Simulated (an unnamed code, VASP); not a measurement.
## Sc2Ta3O: VASP beside the unnamed code

INCAR

```
PREC = Accurate ; ENCUT = 600
EDIFF = 1E-6 ; ISMEAR = 0
SIGMA = 0.1 ; LREAL = F
LASPH = T ; NELM = 80
ALGO = Normal ; ISIF = 3
LWAVE = F ; LCHARG = F
GGA = PE ; IBRION = 2
NSW = 90 ; EDIFFG = -0.04
```

Contents of KPOINTS:

```
Automatic mesh
0
Gamma
  6 6 4
```

File POSCAR:

```
Sc2Ta3O
1.0
    5.3508729400      0.0000000000      0.0000000000
   -2.6754364700      4.6339919000      0.0000000000
    0.0000000000      0.0000000000      4.0645911200
Sc Ta O
2 3 1
Direct
    0.6666666700      0.3333333300      0.0000000000
    0.3333333300      0.6666666700      0.0000000000
    0.5000000000      0.5000000000      0.5000000000
    0.5000000000      0.0000000000      0.5000000000
    0.0000000000      0.5000000000      0.5000000000
    0.0000000000      0.0000000000      0.0000000000
```

Input for the unnamed code:

```yaml
crystal:
  lattice:
    - [5.35087294, 0.0, 0.0]
    - [-2.67543647, 4.6339919, 0.0]
    - [0.0, 0.0, 4.06459112]
  atoms:
    - { symbol: Sc, position: [0.66666667, 0.33333333, 0.0] }
    - { symbol: Sc, position: [0.33333333, 0.66666667, 0.0] }
    - { symbol: Ta, position: [0.5, 0.5, 0.5] }
    - { symbol: Ta, position: [0.5, 0.0, 0.5] }
    - { symbol: Ta, position: [0.0, 0.5, 0.5] }
    - { symbol: O, position: [0.0, 0.0, 0.0] }
basis:
  ecutwfc: 420
kpoints:
  mp_grid: { grid: [6, 6, 4] }
hamiltonian:
  xc: pbe
scf:
  occupations: { method: gaussian, width: 0.1 }
  lower_state_search: "off"
output:
  forces: true
  stress: true
  eigenvalues: true
relax:
  adjacent_minimum: "off"
  f_tol: 0.04
  max_steps: 70
  cell: { stress_tol: 0.4 }
```

Change from the starting cell: species swapped into the LaNi2Rh3 type (P6/mmm, No. 191).

Alike in both runs: task relaxation of cell and atoms; functional PBE; k mesh 6 × 6 × 4; occupations gaussian, width 0.1 eV; no spin polarisation.

|  | VASP | unnamed code |
| --- | --- | --- |
| version | VASP 6.6.1 | unnamed code |
| potentials or method | VASP PAW PBE potentials, release 64 (Sc_sv, Ta_pv, O), cutoff 600 eV | scalar-relativistic, plane waves, PAW |
| valence electrons in the cell | 61 | 67 |

|  | VASP | unnamed code | unnamed code less VASP |
| --- | --- | --- | --- |
| gap on the k mesh at the Fermi level, each at its own relaxed structure (eV) | none | none | - |
| relaxed volume (Å³/atom) | 21.45 | 21.56 | +0.112 |
| relaxed length of the cell vector where the two differ most in proportion (Å) | 5.370 | 5.426 | +0.0558 |

A gap of «none» marks a metal or a gap that the smearing closes. VASP's potentials hold 61 valence electrons a cell and the unnamed code's 67, so a difference there can come from the potentials and not from the codes.

The k mesh is coarse, so the values compare programs but aren't converged. Neither program's run includes spin-orbit coupling. Noted on VASP's run: the volume moved by over 15 %.

Time and hardware:

|  | VASP | unnamed code |
| --- | --- | --- |
| wall time | not given | 125 s |
| run on | 1 core | 1 thread |
| processor | Intel Xeon Platinum 8488C (Sapphire Rapids) | Intel Xeon at 2.7 GHz |
| launch command | `mpirun -np 1 vasp_std > vasp.out` | `dft run input.yaml --threads 1 --pin off --max-ram 2560MiB --backend cpu --events-out ev --progress --plain --runs-dir out` |

Each run was timed once on a shared host, so it is rough. The unnamed code's time covers its whole relaxation, of 12 steps. The unnamed code was a development build.
